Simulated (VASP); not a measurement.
# CsH5 (P6/mmm) in VASP: single point with PBE

Aim: the single point of CsH5 with PBE.

Everything below comes from runs of VASP 6.6.1. Logs are shortened: lines on timing, memory, paths and dates and some standing lists are left out, and cuts for length are marked.

**1. The cell of the first run**

Symmetry: P6/mmm, No. 191, hexagonal system. The conventional cell has a = 4.410 Å, b = 4.410 Å, c = 4.055 Å, α = 90.00°, β = 90.00°, γ = 120.00°. Cs (site symmetry 6/mmm) has 24 H at 3.00 to 3.26 Å and 2 Cs at 4.06 Å within 4.1 Å. H (site symmetry mmm) has 2 H at 1.27 Å within 1.7 Å. H (site symmetry -6m2) has 3 H at 1.27 Å within 1.7 Å.

**2. Single point, PBE**

INCAR reads:

```
SYSTEM = CsH5
PREC = Accurate
ENCUT = 500
EDIFF = 1E-6
ISMEAR = 0
SIGMA = 0.1
LREAL = .False.
LASPH = .True.
NELM = 120
ALGO = Normal
ISIF = 2
LWAVE = .False.
LCHARG = .False.
GGA = PE
NBANDS = 16
GGA_COMPAT = .False.
```

KPOINTS reads:

```
regular mesh
0
Gamma
  12 12 10
  0 0 0
```

POSCAR reads:

```
CsH5
1.0
    4.4104643224      0.0000000000      0.0000000000
   -2.2052321612      3.8195741457      0.0000000000
    0.0000000000      0.0000000000      4.0552556838
Cs H
1 5
Direct
    0.0000000000      0.0000000000      0.0000000000
    0.5000000000      0.0000000000      0.5000000000
    0.5000000000      0.5000000000      0.5000000000
    0.0000000000      0.5000000000      0.5000000000
    0.3333333333      0.6666666667      0.5000000000
    0.6666666667      0.3333333333      0.5000000000
```

Potentials or basis: VASP PAW PBE potentials, release 64 (Cs_sv, H).

Command:

```
$ cat potpaw_PBE.64/Cs_sv/POTCAR potpaw_PBE.64/H/POTCAR > POTCAR
$ mpirun -np 1 vasp_std > vasp.out
```

OUTCAR:

```text
SYSTEM = CsH5
   PREC = Accurate
   ENCUT = 500
   EDIFF = 1E-6
   ISMEAR = 0
   LREAL = .False.
   LASPH = .True.
   NELM = 120
   ISIF = 2
   GGA = PE

 ion  position               nearest neighbor table
   1  0.000  0.000  0.000-
   2  0.500  0.000  0.500-
   3  0.500  0.500  0.500-
   4  0.000  0.500  0.500-
   5  0.333  0.667  0.500-
   6  0.667  0.333  0.500-

  LATTYP: Found a hexagonal cell.
 ALAT       =     4.4104643224
 C/A-ratio  =     0.9194623031

  Lattice vectors:

 A1 = (   4.4104643224,   0.0000000000,   0.0000000000)
 A2 = (  -2.2052321612,   3.8195741457,   0.0000000000)
 A3 = (   0.0000000000,   0.0000000000,   4.0552556838)

Analysis of symmetry for initial positions (statically):
=====================================================================
 Subroutine PRICEL returns:
 Original cell was already a primitive cell.

 Routine SETGRP: Setting up the symmetry group for a
 hexagonal supercell.

 Subroutine GETGRP returns: Found 24 space group operations
 (whereof 24 operations were pure point group operations)
 out of a pool of 24 trial point group operations.

The static configuration has the point symmetry D_6h.

Analysis of symmetry for dynamics (positions and initial velocities):
=====================================================================
 Subroutine PRICEL returns:
 Original cell was already a primitive cell.

 Routine SETGRP: Setting up the symmetry group for a
 hexagonal supercell.

 Subroutine GETGRP returns: Found 24 space group operations
 (whereof 24 operations were pure point group operations)
 out of a pool of 24 trial point group operations.

The dynamic configuration has the point symmetry D_6h.

 Subroutine INISYM returns: Found 24 space group operations
 (whereof 24 operations are pure point group operations),
 and found     1 'primitive' translations

----------------------------------------------------------------------------------------

                                     Primitive cell

[... 95 lines left out ...]
   LASPH  =      T    aspherical Exc in radial PAW
   ENCUT  =  500.0 eV  36.75 Ry    6.06 a.u.   8.04  8.04  7.39*2*pi/ulx,y,z
   NELM   =    120;   NELMIN=  2; NELMDL= -5     # of ELM steps
   EDIFF  = 0.1E-05   stopping-criterion for ELM
   LREAL  =      F    real-space projection
   EDIFFG = 0.1E-04   stopping-criterion for IOM
   NSW    =      0    number of steps for IOM
   IBRION =     -1    ionic relax: 0-MD 1-quasi-New 2-CG
   NFREE  =      0    steps in history (QN), initial steepest desc. (CG)
   ISIF   =      2    stress and relaxation
   ISYM   =      2    0-nonsym 1-usesym 2-fastsym
   POTIM  = 0.5000    time-step for ionic-motion
   TEBEG  =    0.0;   TEEND  =   0.0 temperature during run
   PSTRESS=    0.0 pullay stress
   NELECT =      14.0000    total number of electrons
   NUPDOWN=      -1.0000    fix difference up-down
   EMIN   =  10.00;   EMAX   =-10.00  energy-range for DOS
   EFERMI =   0.00;   METHOD = LEGACY
   ISMEAR =     0;   SIGMA  =   0.10  broadening in eV -4-tet -1-fermi 0-gaus
   EFERMI_NEDOS =   21; number of points for ismear=-14 and -15
   IALGO  =     38    algorithm
   IMIX   =      4    mixing-type and parameters
     AMIX     =   0.40;   BMIX     =  1.00
     AMIX_MAG =   1.60;   BMIX_MAG =  1.00
  volume/ion in A,a.u.               =      11.39        76.84
  Fermi-wavevector in a.u.,A,eV,Ry     =   0.965187  1.823940 12.675009  0.931587
  Thomas-Fermi vector in A             =   2.094883
   LORBIT       =      0    0 simple, 1 ext, 2 COOP (PROOUT), +10 PAW based schemes
   GGA     = PE    functional components
   LHFCALC =     F    Hartree Fock is set to
   AEXX    =    0.0000 exact exchange contribution
   IVDW    =     0    specifies the selected vdW correction
   LEPSILON=     F    determine dielectric tensor
   LRPA    =     F    only Hartree local field effects (RPA)
 non-spin polarized calculation
 Gauss-broadening in eV      SIGMA  =   0.10
  energy-cutoff  :      500.00
  volume of cell :       68.32
 maximum number of plane-waves:      1758
   NGX = 17   NGY = 17   NGZ = 15

 number of electron      13.9999996 magnetization

 Free energy of the ion-electron system (eV)
  ---------------------------------------------------
  ext. energy  EPLUGINS =         0.00000000
  ---------------------------------------------------
  free energy    TOTEN  =       -15.67985790 eV

  energy without entropy =      -15.67844550  energy(sigma->0) =      -15.67915170

 E-fermi :   1.1636     XC(G=0):  -8.3691

 val. band max:        1.1370830115   @ k =   0.0000   0.0000   0.5000
 cond. band min:       1.2086395152   @ k =   0.3333   0.3333   0.5000
 fundamental gap:      0.0715565037
 Fermi energy:         1.1635616967

 k-point     1 :       0.0000    0.0000    0.0000
  band No.  band energies     occupation
      1     -20.5920      2.00000
      2      -7.2421      2.00000
      3      -7.1447      2.00000
      4      -7.1447      2.00000
      5      -6.9457      2.00000
      6      -0.1719      2.00000
[... 433 lines left out ...]
      3      -7.3067      2.00000
      4      -7.0327      2.00000
      5      -5.5084      2.00000
      6      -3.4011      2.00000
[... 8 lines left out ...]
     15      11.2788      0.00000
     16      11.8286      0.00000

 [... further k-points ...]

------------------------ aborting loop because EDIFF is reached ----------------------------------------

  FORCE on cell =-STRESS in cart. coord.  units (eV):
  Direction    XX          YY          ZZ          XY          YZ          ZX
  --------------------------------------------------------------------------------------
  -------------------------------------------------------------------------------------
  Total       -0.0191812     -0.0191812     -0.0020486      0.0000000     -0.0000000      0.0000000
  in kB       -0.4498519     -0.4498519     -0.0480451      0.0000000     -0.0000000      0.0000000
  external PRESSURE =      -0.3159163 kB  Pullay stress =       0.0000000 kB

 VOLUME and BASIS-vectors are now :
 -----------------------------------------------------------------------------
  energy-cutoff  :      500.00
  volume of cell :       68.32
      direct lattice vectors                 reciprocal lattice vectors
     4.410464322  0.000000000  0.000000000     0.226733497  0.130904646  0.000000000
    -2.205232161  3.819574146  0.000000000     0.000000000  0.261809291  0.000000000
     0.000000000  0.000000000  4.055255684     0.000000000  0.000000000  0.246593576

 POSITION                                       TOTAL-FORCE (eV/Angst)
 -----------------------------------------------------------------------------------
      0.00000      0.00000      0.00000        -0.000000      0.000000      0.000000
      2.20523      0.00000      2.02763        -0.000000      0.000000      0.000000
      1.10262      1.90979      2.02763        -0.000000      0.000000      0.000000
     -1.10262      1.90979      2.02763        -0.000000      0.000000      0.000000
     -0.00000      2.54638      2.02763         0.000000      0.000000      0.000000
      2.20523      1.27319      2.02763        -0.000000     -0.000000     -0.000000
 -----------------------------------------------------------------------------------
    total drift:                                0.000000     -0.000000     -0.000000

  FREE ENERGIE OF THE ION-ELECTRON SYSTEM (eV)
  ---------------------------------------------------
  free  energy   TOTEN  =       -15.6798579023 eV

  energy  without entropy=      -15.6784455033  energy(sigma->0) =      -15.67915170
```

OSZICAR:

```text
N       E                     dE             d eps       ncg     rms          rms(c)
DAV:   1     0.407629562525E+02    0.40763E+02   -0.56575E+03  3648   0.724E+02
DAV:   2    -0.129378710773E+02   -0.53701E+02   -0.48989E+02  5136   0.120E+02
DAV:   3    -0.166958979519E+02   -0.37580E+01   -0.37469E+01  4464   0.319E+01
DAV:   4    -0.167201375530E+02   -0.24240E-01   -0.24238E-01  4640   0.293E+00
DAV:   5    -0.167202308957E+02   -0.93343E-04   -0.93342E-04  4560   0.189E-01    0.396E+00
DAV:   6    -0.159847379800E+02    0.73549E+00   -0.22265E-01  4720   0.395E+00    0.219E+00
DAV:   7    -0.156591997859E+02    0.32554E+00   -0.57947E-01  4784   0.537E+00    0.504E-01
DAV:   8    -0.156794846565E+02   -0.20285E-01   -0.13006E-01  4064   0.198E+00    0.209E-01
DAV:   9    -0.156798820453E+02   -0.39739E-03   -0.86492E-03  4264   0.572E-01    0.703E-02
DAV:  10    -0.156800506987E+02   -0.16865E-03   -0.15201E-03  4584   0.229E-01    0.763E-02
DAV:  11    -0.156798515552E+02    0.19914E-03   -0.39995E-04  4592   0.133E-01    0.570E-03
DAV:  12    -0.156798580935E+02   -0.65383E-05   -0.68219E-05  4064   0.398E-02    0.506E-03
DAV:  13    -0.156798579023E+02    0.19123E-06   -0.16783E-06  4136   0.897E-03
   1 F= -.15679858E+02 E0= -.15679152E+02  d E =-.141240E-02
```

Wall time 42 s (1 thread of Intel Xeon (Emerald Rapids), shared host); peak memory 0.25 GiB.

Results:

| Property | Result |
| --- | --- |
| Free energy | -15.6799 eV |
| Pressure | 0.0 GPa |
| Band gap on the k mesh | zero (bands 7 and 8 overlap by 0.58 eV) |

Levels at points of the mesh, in eV from the Fermi level:
```
           k point  band 5  band 6  band 7  band 8  band 9  band 10
(0.00, 0.00, 0.00)   -8.11   -1.34   -0.53   -0.53    3.02     6.51
(0.50, 0.00, 0.00)   -5.87   -5.65   -0.06    2.58    4.69     4.94
(0.00, 0.00, 0.50)   -6.42   -1.13   -0.03   -0.03    1.41     4.72
(0.50, 0.00, 0.50)   -7.24   -4.95   -0.78    2.64    4.98     5.61
```

Caveat: spin-orbit coupling is left out, which moves the levels of the heavy elements.

The gap in the log of VASP goes by the Fermi energy; the results here count the filled bands.